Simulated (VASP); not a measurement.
# Ti7InO15 (a cell with a defect) in VASP: notebook

Ti7InO15 (a cell with a defect) is run at these levels: PBE; tasks: single point.

Everything below comes from runs of VASP 6.6.1. Logs are shortened: lines on timing, memory, paths and dates and some standing lists are left out, and cuts for length are marked.

**1. The cell of the first run**

The cell holds a defect, 23 atoms: a = 6.567 Å, b = 6.567 Å, c = 5.927 Å, α = 90.00°, β = 90.00°, γ = 90.00°.

**2. Single point, PBE, collinear spin**

Input file INCAR:

```
SYSTEM = Ti7InO15
PREC     = Accurate       ! precision mode
ENCUT    = 520            ! plane-wave cutoff, eV
EDIFF    = 1E-6           ! SCF threshold, eV
ISMEAR   = -1             ! smearing method
SIGMA    = 0.01           ! smearing width, eV
LREAL    = .False.        ! projectors in reciprocal space
LASPH    = .True.         ! aspherical terms in the spheres
NELM     = 200            ! most SCF steps
ALGO     = Normal         ! electronic algorithm
ISIF     = 2              ! what is computed and relaxed
LWAVE    = .False.        ! write WAVECAR
LCHARG   = .True.         ! write CHGCAR
ISPIN    = 2              ! spin polarisation
MAGMOM   = 0.01 0.07 0 0.02 0 0 0.01 0.09 0.05 0.04 0 0 0.01 0.04 0.05 0 0 0 0 0 0.01 0 0 ! initial moments
LORBIT   = 11             ! projections on sites
NUPDOWN  = 1.0            ! fixed moment
LMAXMIX  = 4              ! l up to which the mixer works
GGA      = PE             ! functional
LELF     = .True.         ! ELF
LVHAR    = .True.       
NBANDS   = 114            ! bands
GGA_COMPAT= .False.
```

Input file KPOINTS:

```
Automatic mesh
0
Gamma
  1 1 1
  0 0 0
```

Input file POSCAR:

```
Ti7InO15
1.0
    4.6435389800      4.6435389800      0.0000000000
   -4.6435389800      4.6435389800      0.0000000000
    0.0000000000      0.0000000000      5.9273749100
Ti In O
7 1 15
Direct
    0.0001091282      0.4934122992     -0.0333915397
    0.4994417824      0.0420364744     -0.0173141000
   -0.0007034383     -0.0113442833      0.2141665396
   -0.0000825798      0.4953529225      0.4636024477
    0.4992314724     -0.0091218987      0.4789563732
   -0.0006598411     -0.0040421728      0.7180243535
    0.4999920359      0.4592855854      0.7077254443
    0.4999742516      0.5827808957      0.2088242011
    0.1921745918      0.5028658468      0.2529912502
    0.7015528217     -0.0173605488      0.2695049841
    0.0000403778      0.1990373398      0.0279946590
   -0.0002758166      0.7916295006      0.0082015066
    0.4995361360      0.3160334027     -0.0046226947
    0.2979380129     -0.0177196382      0.2686706909
    0.8075792555      0.5026298114      0.2531986459
    0.2085717310      0.4929415916      0.7672894814
    0.7033414207      0.0051117921      0.7821410202
   -0.0001701442      0.1996140140      0.5172820661
    0.5000455593      0.7079023622      0.5549244512
   -0.0003121494      0.7903142247      0.5226689892
    0.4996157428      0.2844061069      0.4856819469
    0.2963959794      0.0048081899      0.7813057781
    0.7911397736      0.4926737753      0.7677993103
```

Potentials or basis: VASP PAW PBE potentials, release 64 (Ti_sv, In_d, O).

Command:

```console
cat potpaw_PBE.64/Ti_sv/POTCAR potpaw_PBE.64/In_d/POTCAR potpaw_PBE.64/O/POTCAR > POTCAR
mpirun -np 1 vasp_gam > vasp.out
```

OUTCAR:

```text
SYSTEM = Ti7InO15
   PREC = Accurate
   ENCUT = 520
   EDIFF = 1E-6
   ISMEAR = -1
   LREAL = .False.
   LASPH = .True.
   NELM = 200
   ISIF = 2
   ISPIN = 2
   LORBIT = 11
   NUPDOWN = 1.0
   GGA = PE

 ion  position               nearest neighbor table
   1  0.000  0.493  0.967-  16 1.81  23 1.81  11 1.97  12 1.97   9 2.12  15 2.12
   2  0.499  0.042  0.983-  13 1.80  22 1.81  17 1.81  14 2.19  10 2.19   8 3.30
   3  0.999  0.989  0.214-  11 1.77  12 1.78  10 1.98  14 1.99  20 2.25  18 2.27
   4  1.000  0.495  0.464-  15 1.78   9 1.78  18 1.97  20 1.97  16 2.26  23 2.27
   5  0.499  0.991  0.479-  14 1.82  10 1.82  19 1.91  21 1.93  22 2.23  17 2.24   8 3.12
   6  0.999  0.996  0.718-  20 1.78  18 1.79  17 1.98  22 1.99  12 2.18  11 2.27
   7  0.500  0.459  0.708-  21 1.75  19 1.87  13 1.95  23 1.96  16 1.96   8 3.07   8 3.08
   8  0.500  0.583  0.209-  15 2.10   9 2.10  13 2.16  19 2.21  21 2.56  14 2.96  10 2.96   7 3.07
                             7 3.08   5 3.12   2 3.30
   9  0.192  0.503  0.253-   4 1.78   8 2.10   1 2.12
  10  0.702  0.983  0.270-   5 1.82   3 1.98   2 2.19   8 2.96
  11  0.000  0.199  0.028-   3 1.77   1 1.97   6 2.27
  12  1.000  0.792  0.008-   3 1.78   1 1.97   6 2.18
  13  0.500  0.316  0.995-   2 1.80   7 1.95   8 2.16
  14  0.298  0.982  0.269-   5 1.82   3 1.99   2 2.19   8 2.96
  15  0.808  0.503  0.253-   4 1.78   8 2.10   1 2.12
  16  0.209  0.493  0.767-   1 1.81   7 1.96   4 2.26
  17  0.703  0.005  0.782-   2 1.81   6 1.98   5 2.24
  18  1.000  0.200  0.517-   6 1.79   4 1.97   3 2.27
  19  0.500  0.708  0.555-   7 1.87   5 1.91   8 2.21
  20  1.000  0.790  0.523-   6 1.78   4 1.97   3 2.25
  21  0.500  0.284  0.486-   7 1.75   5 1.93   8 2.56
  22  0.296  0.005  0.781-   2 1.81   6 1.99   5 2.23
  23  0.791  0.493  0.768-   1 1.81   7 1.96   4 2.27

  LATTYP: Found a simple tetragonal cell.
 ALAT       =     6.5669558029
 C/A-ratio  =     0.9026061828

  Lattice vectors:

 A1 = (   4.6435389800,   4.6435389800,   0.0000000000)
 A2 = (  -4.6435389800,   4.6435389800,   0.0000000000)
 A3 = (   0.0000000000,   0.0000000000,   5.9273749100)

Analysis of symmetry for initial positions (statically):
=====================================================================
 Subroutine PRICEL returns:
 Original cell was already a primitive cell.

 Routine SETGRP: Setting up the symmetry group for a
 simple tetragonal supercell.

 Subroutine GETGRP returns: Found  1 space group operations
 (whereof  1 operations were pure point group operations)
 out of a pool of 16 trial point group operations.

The static configuration has the point symmetry C_1 .

Analysis of symmetry for dynamics (positions and initial velocities):
=====================================================================
 Subroutine PRICEL returns:
[... 186 lines left out ...]

  energy without entropy =     -195.34880457  energy(sigma->0) =     -195.34880457

 E-fermi :   4.9416     XC(G=0): -11.1375

 val. band max:        5.4869578832   @ k =   0.0000   0.0000   0.0000
 cond. band min:       6.2953948860   @ k =   0.0000   0.0000   0.0000
 fundamental gap:      0.8084370029
 Fermi energy:         5.8372645600

 spin component 1

 k-point     1 :       0.0000    0.0000    0.0000
  band No.  band energies     occupation
      1     -52.0450      1.00000
      2     -51.8698      1.00000
      3     -51.7870      1.00000
      4     -51.7478      1.00000
      5     -51.6891      1.00000
      6     -51.6354      1.00000
[... 97 lines left out ...]
    104       8.2094      0.00000
    105       8.2404      0.00000
 Fermi energy:         4.9415613922

 spin component 2

 k-point     1 :       0.0000    0.0000    0.0000
  band No.  band energies     occupation
      1     -52.0437      1.00000
      2     -51.8713      1.00000
      3     -51.7874      1.00000
      4     -51.6755      1.00000
      5     -51.6488      1.00000
      6     -51.6097      1.00000
[... 97 lines left out ...]
    104       8.2152      0.00000
    105       8.2692      0.00000
 [bands above 105 left out]

------------------------ aborting loop because EDIFF is reached ----------------------------------------

  FORCE on cell =-STRESS in cart. coord.  units (eV):
  Direction    XX          YY          ZZ          XY          YZ          ZX
  --------------------------------------------------------------------------------------
  -------------------------------------------------------------------------------------
  Total       12.7724356     12.7185330     18.9107691     -0.5394733      2.6126388     -2.5358835
  in kB       80.0559691     79.7181150    118.5302472     -3.3813488     16.3756808    -15.8945890
  external PRESSURE =      92.7681104 kB  Pullay stress =       0.0000000 kB

 VOLUME and BASIS-vectors are now :
 -----------------------------------------------------------------------------
  energy-cutoff  :      520.00
  volume of cell :      255.62
      direct lattice vectors                 reciprocal lattice vectors
     4.643538980  4.643538980  0.000000000     0.107676495  0.107676495  0.000000000
    -4.643538980  4.643538980  0.000000000    -0.107676495  0.107676495  0.000000000
     0.000000000  0.000000000  5.927374910     0.000000000  0.000000000  0.168708748

 POSITION                                       TOTAL-FORCE (eV/Angst)
 -----------------------------------------------------------------------------------
     -2.29067      2.29169      5.72945         0.003841     -0.008353      0.077505
      2.12398      2.51438      5.82475         0.057623     -0.050880      0.105656
      0.04941      9.23113      1.26945         0.006900      0.005625      0.137022
      2.34296      6.94335      2.74795         0.005150     -0.000710      0.147554
     -2.28298      6.91938      2.83895         0.005159      0.002220      0.079952
      0.01571      9.26524      4.25600        -0.003937      0.020143      0.115834
[... 15 lines left out ...]
      1.35400      1.39865      4.63109        -0.025417     -0.043947     -0.045179
      1.38594      5.96144      4.55103        -0.034546     -0.028136     -0.047981
 -----------------------------------------------------------------------------------
    total drift:                               -0.000586      0.000057      0.000424

  FREE ENERGIE OF THE ION-ELECTRON SYSTEM (eV)
  ---------------------------------------------------
  free  energy   TOTEN  =      -195.3488045729 eV

  energy  without entropy=     -195.3488045729  energy(sigma->0) =     -195.34880457

 total charge

# of ion       s       p       d       tot
------------------------------------------
    1        2.221   6.307   1.852  10.380
    2        2.229   6.274   1.955  10.458
    3        2.222   6.292   1.899  10.413
    4        2.231   6.296   1.898  10.424
    5        2.225   6.296   1.865  10.386
    6        2.221   6.292   1.887  10.401
[... 15 lines left out ...]
   22        1.572   3.490   0.000   5.062
   23        1.573   3.496   0.000   5.069
--------------------------------------------------
tot         39.967  97.093  23.313 160.373

 magnetization (x)

# of ion       s       p       d       tot
------------------------------------------
    1       -0.000  -0.000   0.012   0.012
    2        0.008   0.004   0.096   0.108
    3        0.000   0.000  -0.002  -0.002
    4        0.007   0.003   0.024   0.034
    5       -0.000   0.001  -0.000   0.001
    6        0.000   0.001  -0.001  -0.000
[... 15 lines left out ...]
   22        0.000   0.000   0.000   0.000
   23        0.001   0.001   0.000   0.002
--------------------------------------------------
tot          0.238   0.245   0.156   0.640
```

Run time: 2.4 min. Hardware: 1 thread of Intel Xeon 8481C, shared host; peak memory 0.41 GiB.

What came out:

```yaml
Free_energy: -195.3488 eV
Pressure: 9.3 GPa
Largest_force: 0.148 eV/Å
Net_moment: 1.00 μB per cell
Site_moments: Ti +0.01, +0.11, -0.00, +0.03, +0.00 (each value once); In +0.28; O +0.05, +0.04, +0.00, -0.00, +0.01 (each value once) μB
Valence_electrons_inside_the_program's_atomic_spheres: Ti 10.38, 10.46, 10.41, 10.42, 10.39, 10.40, 10.48; In 11.36; O 5.08, 5.07, 5.06 (each value once)
```

Forces in eV/Å, atoms in the order of the input:
```
Ti   0.004 -0.008  0.078
Ti   0.058 -0.051  0.106
Ti   0.007  0.006  0.137
Ti   0.005 -0.001  0.148
Ti   0.005  0.002  0.080
Ti  -0.004  0.020  0.116
Ti  -0.039  0.034  0.101
In  -0.011  0.010 -0.018
O    0.037  0.039 -0.067
O    0.027  0.008 -0.042
O   -0.040  0.035 -0.057
O    0.033 -0.037 -0.062
O   -0.050  0.049  0.010
O   -0.018 -0.031 -0.035
O   -0.039 -0.038 -0.070
O    0.032  0.038 -0.044
O    0.035  0.015 -0.048
O   -0.029  0.028 -0.057
O   -0.014  0.012 -0.010
O    0.037 -0.040 -0.075
O    0.023 -0.021 -0.096
O   -0.025 -0.044 -0.045
O   -0.035 -0.028 -0.048
```

Caveat: the k points lie up to 1.06 Å⁻¹ apart, too coarse for converged energies, forces and pressures; spin-orbit coupling is left out, which moves the levels of the heavy elements; the total moment is fixed, so each spin has its own Fermi level and the state may be an excited one.

(Continued in part 2 of 2.)
